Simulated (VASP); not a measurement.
# AgCl (P6_3/mmc) in VASP: vibrations by perturbation theory with PBEsol

Aim: the vibrations by perturbation theory of AgCl with PBEsol.

Everything below comes from runs of VASP 6.6.1. Logs are shortened: lines on timing, memory, paths and dates and some standing lists are left out, and cuts for length are marked.

### 1 The cell of the first run

It takes space group P6_3/mmc (No. 194, hexagonal). Conventional cell: a = 3.998 Å, b = 3.998 Å, c = 5.911 Å, α = 90.00°, β = 90.00°, γ = 120.00°. Within 3.6 Å of Ag (site symmetry -3m) lie 6 Cl at 2.74 Å and 2 Ag at 2.96 Å. Cl (site symmetry -6m2) has 6 Ag at 2.74 Å within 3.6 Å.

### 2 Vibrations by perturbation theory, PBEsol

Contents of INCAR:

```
PREC = Accurate ; ENCUT = 520
EDIFF = 1E-8 ; ISMEAR = 0
SIGMA = 0.01 ; LREAL = False
LASPH = True ; NELM = 60
ALGO = Normal ; ISIF = 2
LWAVE = False ; LCHARG = True
GGA = PS ; NBANDS = 26
IBRION = 8 ; NSW = 1
LEPSILON = True
```

Contents of KPOINTS:

```
Automatic mesh
0
Gamma
  6 6 4
```

Contents of POSCAR:

```
AgCl
1.0
    3.9976174026      0.0000000000      0.0000000000
   -1.9988087013      3.4620382252      0.0000000000
    0.0000000000      0.0000000000      5.9113091276
Ag Cl
2 2
Direct
    0.0000000000      0.0000000000      0.0000000000
    0.0000000000      0.0000000000      0.5000000000
    0.3333333333      0.6666666667      0.2500000000
    0.6666666667      0.3333333333      0.7500000000
```

Potentials or basis: VASP PAW PBE potentials, release 64 (Ag, Cl).

Launch:

```console
$ cat potpaw_PBE.64/Ag/POTCAR potpaw_PBE.64/Cl/POTCAR > POTCAR
$ mpirun -np 1 vasp_std > vasp.out
```

OUTCAR:

```text
PREC = Accurate
   ENCUT = 520
   EDIFF = 1E-8
   ISMEAR = 0
   LREAL = False
   LASPH = True
   NELM = 60
   ISIF = 2
   GGA = PS
   IBRION = 8
   NSW = 1
   LEPSILON = True

 ion  position               nearest neighbor table
   1  0.000  0.000  0.000-   3 2.74   4 2.74   3 2.74   4 2.74   4 2.74   3 2.74   2 2.96   2 2.96

   2  0.000  0.000  0.500-   3 2.74   4 2.74   3 2.74   4 2.74   4 2.74   3 2.74   1 2.96   1 2.96

   3  0.333  0.667  0.250-   1 2.74   2 2.74   1 2.74   2 2.74   1 2.74   2 2.74
   4  0.667  0.333  0.750-   1 2.74   2 2.74   1 2.74   2 2.74   1 2.74   2 2.74

  LATTYP: Found a hexagonal cell.
 ALAT       =     3.9976174026
 C/A-ratio  =     1.4787080734

  Lattice vectors:

 A1 = (   3.9976174026,   0.0000000000,   0.0000000000)
 A2 = (  -1.9988087013,   3.4620382252,   0.0000000000)
 A3 = (   0.0000000000,   0.0000000000,   5.9113091276)

Analysis of symmetry for initial positions (statically):
=====================================================================
 Subroutine PRICEL returns:
 Original cell was already a primitive cell.

 Routine SETGRP: Setting up the symmetry group for a
 hexagonal supercell.

 Subroutine GETGRP returns: Found 24 space group operations
 (whereof 12 operations were pure point group operations)
 out of a pool of 24 trial point group operations.

The static configuration has the point symmetry D_3d.
 The point group associated with its full space group is D_6h.

Analysis of symmetry for dynamics (positions and initial velocities):
=====================================================================
 Subroutine PRICEL returns:
 Original cell was already a primitive cell.

 Routine SETGRP: Setting up the symmetry group for a
 hexagonal supercell.

 Subroutine GETGRP returns: Found 24 space group operations
 (whereof 12 operations were pure point group operations)
 out of a pool of 24 trial point group operations.

The dynamic configuration has the point symmetry D_3d.
 The point group associated with its full space group is D_6h.

 Subroutine INISYM returns: Found 24 space group operations
 (whereof 12 operations are pure point group operations),
 and found     1 'primitive' translations

----------------------------------------------------------------------------------------

                                     Primitive cell

  volume of cell :      81.8120

  direct lattice vectors                    reciprocal lattice vectors
     3.997617403  0.000000000  0.000000000     0.250149001  0.144423593  0.000000000
    -1.998808701  3.462038225  0.000000000     0.000000000  0.288847186  0.000000000
     0.000000000  0.000000000  5.911309128     0.000000000  0.000000000  0.169167265

  length of vectors
     3.997617403  3.997617403  5.911309128     0.288847186  0.288847186  0.169167265

  position of ions in fractional coordinates (direct lattice)
     0.000000000  0.000000000  0.000000000
     0.000000000  0.000000000  0.500000000
     0.333333333  0.666666667  0.250000000
     0.666666667  0.333333333  0.750000000

  ion indices of the primitive-cell ions
   primitive index   ion index
                 1           1
                 2           2
                 3           3
                 4           4

[... 795 lines left out ...]

--------------------------------------- Ionic step       10  -------------------------------------------

------------------------ aborting loop because EDIFF is reached ----------------------------------------

[... ionic steps 11 to 11 ...]

--------------------------------------- Ionic step       12  -------------------------------------------

 Free energy of the ion-electron system (eV)
  ---------------------------------------------------
  ---------------------------------------------------
  free energy    TOTEN  =        -0.21004092 eV

  energy without entropy =       -0.21004092

------------------------ aborting loop because EDIFF is reached ----------------------------------------

 INTERNAL STRAIN TENSOR  FOR ION    3  DIRECTION 3   (eV/Angst):
 -----------------------------------------------------------------------------
    -0.00255  0.00000 -0.00000
    -0.00000 -0.00255  0.00000
    -0.00000 -0.00000 -0.00247

 MACROSCOPIC STATIC DIELECTRIC TENSOR (including local field effects in DFT)
 ------------------------------------------------------
           5.477709     0.000000     0.000000
           0.000000     5.477709     0.000000
           0.000000    -0.000000     5.348735
 ------------------------------------------------------

 PIEZOELECTRIC TENSOR (including local field effects)  for field in x, y, z        (e  Angst)
          XX          YY          ZZ          XY          YZ          ZX
  --------------------------------------------------------------------------------
  x     0.00000     0.00000     0.00000     0.00000     0.00000     0.00000
  y     0.00000     0.00000     0.00000     0.00000     0.00000     0.00000
  z     0.00000     0.00000     0.00000     0.00000     0.00000     0.00000

 PIEZOELECTRIC TENSOR (including local field effects)  for field in x, y, z        (C/m^2)
          XX          YY          ZZ          XY          YZ          ZX
  --------------------------------------------------------------------------------
  x     0.00000     0.00000     0.00000     0.00000     0.00000     0.00000
  y     0.00000     0.00000     0.00000     0.00000     0.00000     0.00000
  z     0.00000     0.00000     0.00000     0.00000     0.00000     0.00000

 BORN EFFECTIVE CHARGES (including local field effects) (in |e|, cummulative output)
 ---------------------------------------------------------------------------------
 ion    1
    1     1.46658     0.00000     0.00000
    2     0.00000     1.46658     0.00000
    3     0.00000     0.00000     1.31173
 ion    2
    1     1.46658     0.00000     0.00000
    2     0.00000     1.46658    -0.00000
    3    -0.00000     0.00000     1.31173
 ion    3
    1    -1.46658     0.00000     0.00000
    2     0.00000    -1.46658     0.00000
    3     0.00000     0.00000    -1.31173
 ion    4
    1    -1.46658     0.00000     0.00000
    2     0.00000    -1.46658     0.00000
    3     0.00000     0.00000    -1.31173

 INTERNAL STRAIN TENSOR FOR ION    4 for displacements in x,y,z  (eV/Angst):
          X           Y           Z          XY          YZ          ZX
  --------------------------------------------------------------------------------
  x     0.00000     0.00000     0.00000    -0.09126     0.00000     0.00000
  y    -0.09126     0.09126     0.00000     0.00000     0.00000     0.00000
  z     0.00000     0.00000     0.00000    -0.00000    -0.00000     0.00000

 SECOND DERIVATIVES (NOT SYMMETRIZED)
 ------------------------------------
               1X          1Y          1Z          2X          2Y          2Z          3X          3Y          3Z          4X          4Y          4Z
  1X    -1.215850    0.000000    0.000000   -0.216219    0.000000    0.000000    0.716035    0.000000    0.000000    0.716035    0.000000    0.000000
  1Y     0.000000   -1.215850    0.000000    0.000000   -0.216219    0.000000    0.000000    0.716035    0.000000    0.000000    0.716035    0.000000
  1Z     0.000000    0.000000   -2.695126    0.000000    0.000000    2.214548    0.000000   -0.000000    0.240289    0.000000    0.000000    0.240289
  2X    -0.216219    0.000000    0.000000   -1.215850    0.000000    0.000000    0.716035    0.000000    0.000000    0.716035    0.000000    0.000000
  2Y     0.000000   -0.216219    0.000000    0.000000   -1.215850    0.000000    0.000000    0.716035    0.000000    0.000000    0.716035    0.000000
  2Z     0.000000   -0.000000    2.214548    0.000000    0.000000   -2.695126    0.000000   -0.000000    0.240289    0.000000   -0.000000    0.240289
  3X     0.713863    0.000000    0.000000    0.713863    0.000000    0.000000   -1.230083    0.000000    0.000000   -0.197642    0.000000    0.000000
  3Y     0.000000    0.713863    0.000000    0.000000    0.713863    0.000000   -0.000000   -1.230083    0.000000    0.000000   -0.197642    0.000000
  3Z     0.000000   -0.000000    0.237159    0.000000    0.000000    0.237159   -0.000000    0.000000   -2.583820    0.000000   -0.000000    2.109503
  4X     0.713863    0.000000    0.000000    0.713863    0.000000    0.000000   -0.197642    0.000000    0.000000   -1.230083    0.000000    0.000000
  4Y     0.000000    0.713863    0.000000    0.000000    0.713863    0.000000    0.000000   -0.197642    0.000000   -0.000000   -1.230083    0.000000
  4Z     0.000000   -0.000000    0.237159    0.000000    0.000000    0.237159    0.000000   -0.000000    2.109503   -0.000000    0.000000   -2.583820

 Eigenvectors and eigenvalues of the dynamical matrix
 ----------------------------------------------------

   1 f  =    5.688064 THz    35.739161 2PiTHz  189.733395 cm-1    23.523932 meV
             X         Y         Z           dx          dy          dz
      0.000000  0.000000  0.000000     0.000000    0.000000    0.000000
      0.000000  0.000000  2.955655     0.000000    0.000000    0.000000
     -0.000000  2.308025  1.477827    -0.000000   -0.000000   -0.707107
      1.998809  1.154013  4.433482    -0.000000   -0.000000    0.707107
[... 71 lines left out ...]
  12 f/i=    0.005926 THz     0.037235 2PiTHz    0.197672 cm-1     0.024508 meV
             X         Y         Z           dx          dy          dz
      0.000000  0.000000  0.000000    -0.000000   -0.000000   -0.612445
      0.000000  0.000000  2.955655    -0.000000   -0.000000   -0.612445
     -0.000000  2.308025  1.477827    -0.000000   -0.000000   -0.353427
      1.998809  1.154013  4.433482    -0.000000   -0.000000   -0.353427

--------------------------------------------------------------------------------------------------------

 MACROSCOPIC STATIC DIELECTRIC TENSOR IONIC CONTRIBUTION
 ------------------------------------------------------
           6.654047    -0.000000     0.000000
          -0.000000     6.654047     0.000000
           0.000000     0.000000    15.941757
 ------------------------------------------------------

 ELASTIC MODULI CONTR FROM IONIC RELAXATION (kBar)
 Direction    XX          YY          ZZ          XY          YZ          ZX
 --------------------------------------------------------------------------------
 XX          -0.3159      0.3159      0.0000     -0.0000     -0.0000      0.0000
 YY           0.3159     -0.3159     -0.0000      0.0000      0.0000      0.0000
 ZZ           0.0000     -0.0000     -0.0000      0.0000      0.0000      0.0000
 XY          -0.0000      0.0000      0.0000     -0.3159     -0.0000      0.0000
 YZ          -0.0000      0.0000      0.0000     -0.0000     -0.0000      0.0000
 ZX           0.0000      0.0000      0.0000      0.0000      0.0000      0.0000
 --------------------------------------------------------------------------------

 PIEZOELECTRIC TENSOR IONIC CONTR  for field in x, y, z        (C/m^2)
          XX          YY          ZZ          XY          YZ          ZX
  --------------------------------------------------------------------------------
  x     0.00000    -0.00000    -0.00000     0.00000    -0.00000     0.00000
  y    -0.00000     0.00000     0.00000     0.00000     0.00000     0.00000
  z     0.00000    -0.00000     0.00000     0.00000    -0.00000     0.00000
```

Run time: 13 min. Hardware: 1 thread of AMD EPYC 9R14 (Zen 4), shared host; peak memory 0.4 GiB.

Results:

```
Electronic dielectric tensor (diagonal)                 : 5.48, 5.48, 5.35
Born charges (mean of the diagonal)                     : Ag +1.41; Cl -1.41 e
Highest phonon frequency at Γ, LO-TO splitting left out : 190 cm⁻¹
```

Phonon frequencies in cm⁻¹ (negative: imaginary):
```tsv
q point	frequencies
(0.000, 0.000, 0.000)	0 0 0 50 50 70 89 89 111 121 121 190
```

Electronic dielectric tensor:
```
5.48 0.00 0.00
0.00 5.48 0.00
0.00 0.00 5.35
```

Born effective charge tensors (e):
atom 1, Ag
```
1.47 0.00 0.00
0.00 1.47 0.00
0.00 0.00 1.31
```
atom 2, Ag
```
1.47 0.00 0.00
0.00 1.47 0.00
0.00 0.00 1.31
```
atom 3, Cl
```
-1.47  0.00  0.00
 0.00 -1.47  0.00
 0.00  0.00 -1.31
```
atom 4, Cl
```
-1.47  0.00  0.00
 0.00 -1.47  0.00
 0.00  0.00 -1.31
```
